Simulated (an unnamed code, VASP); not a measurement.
## One calculation of MnSb, two programs

INCAR

```
SYSTEM = MnSb
ALGO     = Normal         ! electronic algorithm
EDIFF    = 1E-6           ! SCF threshold, eV
ENCUT    = 520            ! plane-wave cutoff, eV
GGA      = PE             ! functional
ISIF     = 2              ! what is computed and relaxed
ISMEAR   = 0              ! smearing method
LASPH    = .TRUE.         ! aspherical terms in the spheres
LCHARG   = .FALSE.        ! write CHGCAR
LREAL    = .FALSE.        ! projectors in reciprocal space
LWAVE    = .FALSE.        ! write WAVECAR
NBANDS   = 16             ! bands
NELM     = 80             ! most SCF steps
PREC     = Accurate       ! precision mode
SIGMA    = 0.1            ! smearing width, eV
```

Contents of KPOINTS:

```
k-points
0
G
  12 12 12
  0 0 0
```

POSCAR

```
MnSb
1.0
    3.5544359640      0.0000000000      0.0000000000
    0.0000000000      3.5544359640      0.0000000000
    0.0000000000      0.0000000000      3.5544359640
Mn Sb
1 1
Direct
    0.0000000000      0.0000000000      0.0000000000
    0.5000000000      0.5000000000      0.5000000000
```

Input for the unnamed code:

```yaml
crystal:
  lattice:
    - [3.554435964, 0.0, 0.0]
    - [0.0, 3.554435964, 0.0]
    - [0.0, 0.0, 3.554435964]
  atoms:
    - { symbol: Mn, position: [0.0, 0.0, 0.0] }
    - { symbol: Sb, position: [0.5, 0.5, 0.5] }
basis:
  ecutwfc: 420
kpoints:
  mp_grid: { grid: [12, 12, 12] }
hamiltonian:
  xc: pbe
scf:
  occupations: { method: gaussian, width: 0.1 }
  lower_state_search: "off"
output:
  forces: true
  stress: true
  eigenvalues: true
```

Alike in both runs: task single point; functional PBE; k mesh 12 × 12 × 12; occupations gaussian, width 0.1 eV; no spin polarisation.

|  | VASP | unnamed code |
| --- | --- | --- |
| version | VASP 6.6.1 | unnamed code |
| potentials or method | VASP PAW PBE potentials, release 64 (Mn_pv, Sb) | scalar-relativistic, plane waves, PAW |
| plane-wave cutoff (eV) | 520 | 420 |
| valence electrons in the cell | 18 | 30 |

|  | VASP | unnamed code | unnamed code less VASP |
| --- | --- | --- | --- |
| gap on the k mesh at the Fermi level (eV) | none | none | - |
| pressure (GPa) | -21.3 | -21.3 | -0.06 |

A gap of «none» marks a metal or a gap that the smearing closes. VASP's potentials hold 18 valence electrons a cell and the unnamed code's 30, so a difference there can come from the potentials and not from the codes.

Spin-orbit coupling is off throughout.

Run times:

- unnamed code: 2.9 s of wall time on 1 thread of an Arm Neoverse V2, started by `dft run input.yaml --threads 1 --pin off --max-ram 2560MiB --backend cpu --events-out ev --progress --plain --runs-dir out`.

Each run was timed once on a shared host, so it is rough. A time includes anything else that the run computed. The unnamed code was a development build.
